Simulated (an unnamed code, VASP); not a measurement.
**One calculation of ScTa2N3, two programs**

File INCAR:

```
SYSTEM = ScTa2N3
ALGO = Normal
EDIFF = 1E-7
EDIFFG = -0.01
ENCUT = 600
GGA = PE
IBRION = 2
ISIF = 3
ISMEAR = 0
LASPH = .True.
LCHARG = .False.
LREAL = .False.
LWAVE = .False.
NELM = 80
NSW = 100
PREC = Accurate
SIGMA = 0.1
```

The input KPOINTS:

```
k-points
0
Gamma
  14 14 6
  0 0 0
```

Contents of POSCAR:

```
ScTa2N3
1.0
    2.7510309147      0.0000000000      0.0000000000
    0.0000000000      2.7510309147      0.0000000000
    0.0000000000      0.0000000000      8.2787066525
Sc Ta N
1 2 3
Direct
    0.0000000000      0.0000000000      0.0000000000
    0.0000000000      0.0000000000      0.3339570728
    0.0000000000      0.0000000000      0.6660429272
    0.5000000000      0.5000000000      0.1795749818
    0.5000000000      0.5000000000      0.5000000000
    0.5000000000      0.5000000000      0.8204250182
```

Input for the unnamed code:

```yaml
crystal:
  lattice:
    - [2.7510309147, 0.0, 0.0]
    - [0.0, 2.7510309147, 0.0]
    - [0.0, 0.0, 8.2787066525]
  atoms:
    - { symbol: Sc, position: [0.0, 0.0, 0.0] }
    - { symbol: Ta, position: [0.0, 0.0, 0.3339570728] }
    - { symbol: Ta, position: [0.0, 0.0, 0.6660429272] }
    - { symbol: "N", position: [0.5, 0.5, 0.1795749818] }
    - { symbol: "N", position: [0.5, 0.5, 0.5] }
    - { symbol: "N", position: [0.5, 0.5, 0.8204250182] }
basis:
  ecutwfc: 420
kpoints:
  mp_grid: { grid: [14, 14, 6] }
hamiltonian:
  xc: pbe
scf:
  occupations: { method: gaussian, width: 0.1 }
output:
  forces: true
  stress: true
  eigenvalues: true
  write_density: true
  write_potential: true
  elf: true
  volumetric_format: npy
relax:
  adjacent_minimum: "off"
  f_tol: 0.01
  max_steps: 80
  cell: { stress_tol: 0.05 }
```

Change from the starting cell: species swapped into the Pr3MgAl2 type (P4/mmm, No. 123).

Alike in both runs: task relaxation of cell and atoms; functional PBE; k mesh 14 × 14 × 6; occupations gaussian, width 0.1 eV; no spin polarisation.

```csv
,VASP,unnamed code
version,VASP 6.6.1,unnamed code
potentials or method,"VASP PAW PBE potentials, release 64 (Sc_sv, Ta_pv, N)","scalar-relativistic, plane waves, PAW"
plane-wave cutoff (eV),600,420
valence electrons in the cell,48,52
```

```tsv
	VASP	unnamed code	unnamed code less VASP
gap on the k mesh at the Fermi level, each at its own relaxed structure (eV)	none	none	-
relaxed volume (Å³/atom)	10.47	10.44	-0.028
relaxed length of the cell vector where the two differ most in proportion (Å)	8.292	8.284	-0.0080
```

A gap of «none» marks a metal or a gap that the smearing closes. VASP's potentials hold 48 valence electrons a cell and the unnamed code's 52, so a difference there can come from the potentials and not from the codes.

Neither program's run includes spin-orbit coupling.

Time and hardware:

|  | unnamed code | VASP |
| --- | --- | --- |
| wall time | 199 s | not given |
| run on | 1 thread | 1 core |
| processor | Intel Xeon at 2.5 GHz (Skylake/Cascade Lake) | Intel Xeon Platinum 8488C (Sapphire Rapids) |
| launch command | `dft run input.yaml --threads 1 --pin off --max-ram 2560MiB --backend cpu --events-out ev --progress --plain --runs-dir out` | `mpirun -np 1 vasp_std > vasp.out` |

Each run was timed once on a host shared with other jobs, which can slow it. The unnamed code's time covers its whole relaxation, of 5 steps. The unnamed code was a development build.
